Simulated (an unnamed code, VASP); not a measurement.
# Pb: VASP beside the unnamed code

Contents of INCAR:

```
SYSTEM = Pb
  PREC = Accurate
  ENCUT = 520
  EDIFF = 1E-6
  ISMEAR = -1
  SIGMA = 0.1
  LREAL = .FALSE.
  LASPH = .TRUE.
  NELM = 60
  ALGO = Normal
  ISIF = 2
  LWAVE = .FALSE.
  LCHARG = .FALSE.
  GGA = PS
  NBANDS = 21
```

The input KPOINTS:

```
regular mesh
0
G
  12 12 6
  0 0 0
```

File POSCAR:

```
Pb
1.0
    3.3312105820      0.0000000000      0.0000000000
   -1.6656052910      2.8849129893      0.0000000000
    0.0000000000      0.0000000000      5.4635487941
Pb
2
Direct
    0.3333333333      0.6666666667      0.2500000000
    0.6666666667      0.3333333333      0.7500000000
```

Input for the unnamed code:

```yaml
crystal:
  lattice:
    - [3.331210582, 0.0, 0.0]
    - [-1.665605291, 2.8849129893, 0.0]
    - [0.0, 0.0, 5.4635487941]
  atoms:
    - { symbol: Pb, position: [0.3333333333, 0.6666666667, 0.25] }
    - { symbol: Pb, position: [0.6666666667, 0.3333333333, 0.75] }
hamiltonian:
  xc: pbesol
  pseudopotentials:
    kind: paw
    paw:
      Pb: "pseudopotentials/Pb.paw"
basis:
  ecutwfc: 420
  fft_grid_basis: typed
kpoints:
  mp_grid: { grid: [12, 12, 6], shift: [0, 0, 0] }
magnetization:
  spin_polarized: false
scf:
  occupations: { method: fermi_dirac, width: 0.1 }
  lower_state_search: "off"
output:
  stress: true
  write_density: true
  write_potential: true
  elf: true
  volumetric_format: npy
```

Alike in both runs: task single point; functional PBEsol; k mesh 12 × 12 × 6; occupations fermi-dirac, width 0.1 eV; no spin polarisation.

|  | VASP | unnamed code |
| --- | --- | --- |
| version | VASP 6.6.1 | unnamed code |
| potentials or method | VASP PAW PBE potentials, release 64 (Pb_d) | plane waves (420 eV) with PAW, scalar-relativistic |
| plane-wave cutoff (eV) | 520 | 420 |
| valence electrons in the cell | 28 | 28 |

|  | VASP | unnamed code | unnamed code less VASP |
| --- | --- | --- | --- |
| pressure (GPa) | 8.2 | 8.3 | +0.08 |

VASP's potentials were made for PBE, not for PBEsol, and the unnamed code warns of the same on its side. With one functional, cell and mesh, what is left measures potentials, basis and numerics.

Neither program's run includes spin-orbit coupling.
